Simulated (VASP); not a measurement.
# NiO (P4/mmm) in VASP: further runs, part 2 of 2

VASP 6.6.1. Earlier steps stand in the parts before.

**3. Single point, PBE**

This run uses another cell than the first one, of 13.46 Å³/atom.

INCAR

```
SYSTEM = NiO
PREC = Accurate
ENCUT = 700
EDIFF = 1E-6
ISMEAR = 0
SIGMA = 0.1
LREAL = .FALSE.
LASPH = .TRUE.
NELM = 120
ALGO = Normal
ISIF = 2
LWAVE = .FALSE.
LCHARG = .FALSE.
GGA = PE
NBANDS = 19
GGA_COMPAT = .FALSE.
```

KPOINTS

```
Automatic mesh
0
G
  20 20 16
  0 0 0
```

POSCAR

```
NiO
1.0
    2.8315060721      0.0000000000      0.0000000000
    0.0000000000      2.8315060721      0.0000000000
    0.0000000000      0.0000000000      3.3569798569
Ni O
1 1
Direct
    0.0000000000      0.0000000000      0.5000000000
    0.0000000000      0.0000000000      0.0000000000
```

Potentials or basis: VASP PAW PBE potentials, release 64 (Ni_sv_GW, O).

The run is started by

```console
cat potpaw_PBE.64/Ni_sv_GW/POTCAR potpaw_PBE.64/O/POTCAR > POTCAR
mpirun -np 1 vasp_std > vasp.out
```

OUTCAR:

```text
SYSTEM = NiO
   PREC = Accurate
   ENCUT = 700
   EDIFF = 1E-6
   ISMEAR = 0
   LREAL = .FALSE.
   LASPH = .TRUE.
   NELM = 120
   ISIF = 2
   GGA = PE

 ion  position               nearest neighbor table
   1  0.000  0.000  0.500-   2 1.68   2 1.68
   2  0.000  0.000  0.000-   1 1.68   1 1.68

  LATTYP: Found a simple tetragonal cell.
 ALAT       =     2.8315060721
 C/A-ratio  =     1.1855810199

  Lattice vectors:

 A1 = (   2.8315060721,   0.0000000000,   0.0000000000)
 A2 = (   0.0000000000,   2.8315060721,   0.0000000000)
 A3 = (   0.0000000000,   0.0000000000,   3.3569798569)

Analysis of symmetry for initial positions (statically):
=====================================================================
 Subroutine PRICEL returns:
 Original cell was already a primitive cell.

 Routine SETGRP: Setting up the symmetry group for a
 simple tetragonal supercell.

 Subroutine GETGRP returns: Found 16 space group operations
 (whereof 16 operations were pure point group operations)
 out of a pool of 16 trial point group operations.

The static configuration has the point symmetry D_4h.

Analysis of symmetry for dynamics (positions and initial velocities):
=====================================================================
 Subroutine PRICEL returns:
 Original cell was already a primitive cell.

 Routine SETGRP: Setting up the symmetry group for a
 simple tetragonal supercell.

 Subroutine GETGRP returns: Found 16 space group operations
 (whereof 16 operations were pure point group operations)
 out of a pool of 16 trial point group operations.

The dynamic configuration has the point symmetry D_4h.

 Subroutine INISYM returns: Found 16 space group operations
 (whereof 16 operations are pure point group operations),
 and found     1 'primitive' translations

----------------------------------------------------------------------------------------

                                     Primitive cell

  volume of cell :      26.9143

  direct lattice vectors                    reciprocal lattice vectors
     2.831506072  0.000000000  0.000000000     0.353168941  0.000000000  0.000000000
     0.000000000  2.831506072  0.000000000     0.000000000  0.353168941  0.000000000
     0.000000000  0.000000000  3.356979857     0.000000000  0.000000000  0.297886804

  length of vectors
     2.831506072  2.831506072  3.356979857     0.353168941  0.353168941  0.297886804

  position of ions in fractional coordinates (direct lattice)
     0.000000000  0.000000000  0.500000000
     0.000000000  0.000000000  0.000000000

  ion indices of the primitive-cell ions
   primitive index   ion index
                 1           1
                 2           2

----------------------------------------------------------------------------------------

 KPOINTS: Automatic mesh

Automatic generation of k-mesh.
 Grid dimensions read from file:
 generate k-points for:   20   20   16

 Generating k-lattice:

  Cartesian coordinates                     Fractional coordinates (reciprocal lattice)
     0.017658447  0.000000000  0.000000000     0.050000000  0.000000000  0.000000000
     0.000000000  0.017658447  0.000000000     0.000000000  0.050000000  0.000000000
     0.000000000  0.000000000  0.018617925     0.000000000  0.000000000  0.062500000

  Length of vectors
     0.017658447  0.017658447  0.018617925

  Shift w.r.t. Gamma in fractional coordinates (k-lattice)
     0.000000000  0.000000000  0.000000000

 Subroutine IBZKPT returns following result:
 ===========================================

 Found    594 irreducible k-points:

 Following reciprocal coordinates:
            Coordinates               Weight
  0.000000  0.000000  0.000000      1.000000
  0.050000  0.000000  0.000000      4.000000
  0.100000  0.000000  0.000000      4.000000
  0.150000  0.000000  0.000000      4.000000
  0.200000  0.000000  0.000000      4.000000
  0.250000  0.000000  0.000000      4.000000
[... 16 lines left out ...]
  0.150000  0.100000  0.000000      8.000000
  0.200000  0.100000  0.000000      8.000000
 [... further k-points ...]
   k-points           NKPTS =    594   k-points in BZ     NKDIM =    594   number of bands    NBANDS=     19
   number of dos      NEDOS =    301   number of ions     NIONS =      2
   total plane-waves  NPLWV =  17280
   dimension x,y,z NGX =    24 NGY =   24 NGZ =   30
   dimension x,y,z NGXF=    48 NGYF=   48 NGZF=   60
   ions per type =               1   1
   NGX,Y,Z   is equivalent  to a cutoff of  14.09, 14.09, 14.86 a.u.
   NGXF,Y,Z  is equivalent  to a cutoff of  28.18, 28.18, 29.71 a.u.
 SYSTEM =  NiO
   PREC   = accura    normal or accurate (medium, high low for compatibility)
   ISTART =      0    job   : 0-new  1-cont  2-samecut
   ICHARG =      2    charge: 1-file 2-atom 10-const
   ISPIN  =      1    spin polarized calculation?
   LNONCOLLINEAR =      F non collinear calculations
   LSORBIT =      F    spin-orbit coupling
   LASPH  =      T    aspherical Exc in radial PAW
   ENCUT  =  700.0 eV  51.45 Ry    7.17 a.u.   6.11  6.11  7.24*2*pi/ulx,y,z
   NELM   =    120;   NELMIN=  2; NELMDL= -5     # of ELM steps
   EDIFF  = 0.1E-05   stopping-criterion for ELM
   LREAL  =      F    real-space projection
   EDIFFG = 0.1E-04   stopping-criterion for IOM
   NSW    =      0    number of steps for IOM
   IBRION =     -1    ionic relax: 0-MD 1-quasi-New 2-CG
   NFREE  =      0    steps in history (QN), initial steepest desc. (CG)
   ISIF   =      2    stress and relaxation
   ISYM   =      2    0-nonsym 1-usesym 2-fastsym
   POTIM  = 0.5000    time-step for ionic-motion
   TEBEG  =    0.0;   TEEND  =   0.0 temperature during run
   PSTRESS=    0.0 pullay stress
   NELECT =      24.0000    total number of electrons
   NUPDOWN=      -1.0000    fix difference up-down
   EMIN   =  10.00;   EMAX   =-10.00  energy-range for DOS
   EFERMI =   0.00;   METHOD = LEGACY
   ISMEAR =     0;   SIGMA  =   0.10  broadening in eV -4-tet -1-fermi 0-gaus
   EFERMI_NEDOS =   21; number of points for ismear=-14 and -15
   IALGO  =     38    algorithm
   IMIX   =      4    mixing-type and parameters
     AMIX     =   0.40;   BMIX     =  1.00
     AMIX_MAG =   1.60;   BMIX_MAG =  1.00
  volume/ion in A,a.u.               =      13.46        90.81
  Fermi-wavevector in a.u.,A,eV,Ry     =   1.575738  2.977713 33.782588  2.482950
  Thomas-Fermi vector in A             =   2.676677
   LORBIT       =      0    0 simple, 1 ext, 2 COOP (PROOUT), +10 PAW based schemes
   GGA     = PE    functional components
   LHFCALC =     F    Hartree Fock is set to
   AEXX    =    0.0000 exact exchange contribution
   IVDW    =     0    specifies the selected vdW correction
   LEPSILON=     F    determine dielectric tensor
   LRPA    =     F    only Hartree local field effects (RPA)
 non-spin polarized calculation
 Gauss-broadening in eV      SIGMA  =   0.10
  energy-cutoff  :      700.00
  volume of cell :       26.91
 maximum number of plane-waves:      1168
   NGX = 13   NGY = 13   NGZ = 15

 number of electron      23.9999994 magnetization

 Free energy of the ion-electron system (eV)
  ---------------------------------------------------
  ext. energy  EPLUGINS =         0.00000000
  ---------------------------------------------------
  free energy    TOTEN  =       -12.00234942 eV

  energy without entropy =      -11.99219045  energy(sigma->0) =      -11.99726993

 E-fermi :   2.3494     XC(G=0): -10.4752

 val. band max:        2.3486874008   @ k =   0.3000   0.1500   0.3125
 cond. band min:       2.3509781995   @ k =   0.3000   0.2000   0.3125
 fundamental gap:      0.0022907987
 Fermi energy:         2.3494219330

 k-point     1 :       0.0000    0.0000    0.0000
  band No.  band energies     occupation
      1    -101.2488      2.00000
      2     -62.4643      2.00000
      3     -61.2058      2.00000
      4     -61.2058      2.00000
      5     -17.0530      2.00000
      6      -2.2998      2.00000
[... 11 lines left out ...]
     18      19.2683      0.00000
     19      19.2683      0.00000
[... 485 lines left out ...]
 k-point    24 :       0.2000    0.1000    0.0000
  band No.  band energies     occupation
      1    -101.2481      2.00000
      2     -62.4635      2.00000
      3     -61.2140      2.00000
      4     -61.2075      2.00000
      5     -16.8846      2.00000
      6      -2.1591      2.00000
[... 11 lines left out ...]
     18      18.9867      0.00000
     19      22.7422      0.00000

 [... further k-points ...]

------------------------ aborting loop because EDIFF is reached ----------------------------------------

  FORCE on cell =-STRESS in cart. coord.  units (eV):
  Direction    XX          YY          ZZ          XY          YZ          ZX
  --------------------------------------------------------------------------------------
  -------------------------------------------------------------------------------------
  Total       -0.1139052     -0.1139052      0.0015032      0.0000000      0.0000000      0.0000000
  in kB       -6.7806381     -6.7806381      0.0894823      0.0000000      0.0000000      0.0000000
  external PRESSURE =      -4.4905980 kB  Pullay stress =       0.0000000 kB

 VOLUME and BASIS-vectors are now :
 -----------------------------------------------------------------------------
  energy-cutoff  :      700.00
  volume of cell :       26.91
      direct lattice vectors                 reciprocal lattice vectors
     2.831506072  0.000000000  0.000000000     0.353168941  0.000000000  0.000000000
     0.000000000  2.831506072  0.000000000     0.000000000  0.353168941  0.000000000
     0.000000000  0.000000000  3.356979857     0.000000000  0.000000000  0.297886804

 POSITION                                       TOTAL-FORCE (eV/Angst)
 -----------------------------------------------------------------------------------
      0.00000      0.00000      1.67849         0.000000      0.000000      0.000000
      0.00000      0.00000      0.00000         0.000000      0.000000      0.000000
 -----------------------------------------------------------------------------------
    total drift:                                0.000000     -0.000000      0.000000

  FREE ENERGIE OF THE ION-ELECTRON SYSTEM (eV)
  ---------------------------------------------------
  free  energy   TOTEN  =       -12.0023494167 eV

  energy  without entropy=      -11.9921904459  energy(sigma->0) =      -11.99726993
```

OSZICAR:

```text
N       E                     dE             d eps       ncg     rms          rms(c)
DAV:   1     0.246239164119E+03    0.24624E+03   -0.18009E+04 35330   0.477E+03
DAV:   2    -0.424041663103E+01   -0.25048E+03   -0.24108E+03 35291   0.937E+02
DAV:   3    -0.200457116857E+02   -0.15805E+02   -0.15529E+02 36452   0.298E+02
DAV:   4    -0.204745303966E+02   -0.42882E+00   -0.42811E+00 35782   0.323E+01
DAV:   5    -0.204864722540E+02   -0.11942E-01   -0.11939E-01 33144   0.405E+00    0.242E+01
DAV:   6    -0.266331208594E+02   -0.61466E+01   -0.16838E+02 35909   0.669E+02    0.320E+01
DAV:   7    -0.121293633622E+02    0.14504E+02   -0.63582E+01 32701   0.471E+02    0.418E+00
DAV:   8    -0.120577872448E+02    0.71576E-01   -0.12505E+00 34751   0.234E+01    0.238E+00
DAV:   9    -0.120094987729E+02    0.48288E-01   -0.10319E-01 38549   0.264E+01    0.110E+00
DAV:  10    -0.120038828425E+02    0.56159E-02   -0.32009E-02 40597   0.109E+01    0.359E-01
DAV:  11    -0.120023056234E+02    0.15772E-02   -0.32413E-03 36582   0.293E+00    0.984E-02
DAV:  12    -0.120023497331E+02   -0.44110E-04   -0.46864E-04 34563   0.814E-01    0.309E-02
DAV:  13    -0.120023534760E+02   -0.37430E-05   -0.84264E-05 38958   0.662E-01    0.293E-02
DAV:  14    -0.120023501812E+02    0.32949E-05   -0.29813E-05 32671   0.364E-01    0.862E-03
DAV:  15    -0.120023494167E+02    0.76450E-06   -0.18126E-06 24903   0.645E-02
   1 F= -.12002349E+02 E0= -.11997270E+02  d E =-.101590E-01
```

Run time: 3.6 min. Hardware: 1 thread of Intel Xeon Platinum 8488C (Sapphire Rapids), shared host; peak memory 0.63 GiB.

Results:

```yaml
Free_energy: -12.0023 eV
Pressure: -0.4 GPa
Band_gap_on_the_k_mesh: zero (bands 12 and 13 overlap by 2.10 eV)
```

Levels at points of the mesh, in eV from the Fermi level:
```
           k point  band 8  band 9  band 10  band 11  band 12  band 13  band 14  band 15  band 16  band 17
(0.00, 0.00, 0.00)   -2.14   -2.14    -2.06    -1.84    -1.84    -0.78     2.65    13.41    13.77    15.48
(0.50, 0.00, 0.00)   -2.38   -2.36    -1.90    -1.80    -1.16    -0.66     4.80     6.59    15.49    17.56
(0.50, 0.50, 0.00)   -3.98   -2.25    -2.25    -2.09    -0.76    -0.49     8.29     8.29     8.54    13.11
(0.00, 0.00, 0.50)   -4.12   -3.25    -1.99    -0.77     0.89     0.89     7.45     7.49    15.42    15.42
(0.50, 0.00, 0.50)   -3.96   -2.06    -1.13     0.32     0.52     0.95     2.79    10.49    12.47    13.10
(0.50, 0.50, 0.50)   -5.44   -1.95    -0.48     0.44     0.44     1.68     6.23     6.23    10.88    11.35
```

Caveat: the run has no spin polarisation; semilocal functionals often make such compounds metallic where correlation or magnetic order opens a gap, which also shifts bond lengths.

The gap in the log of VASP goes by the Fermi energy; the results here count the filled bands.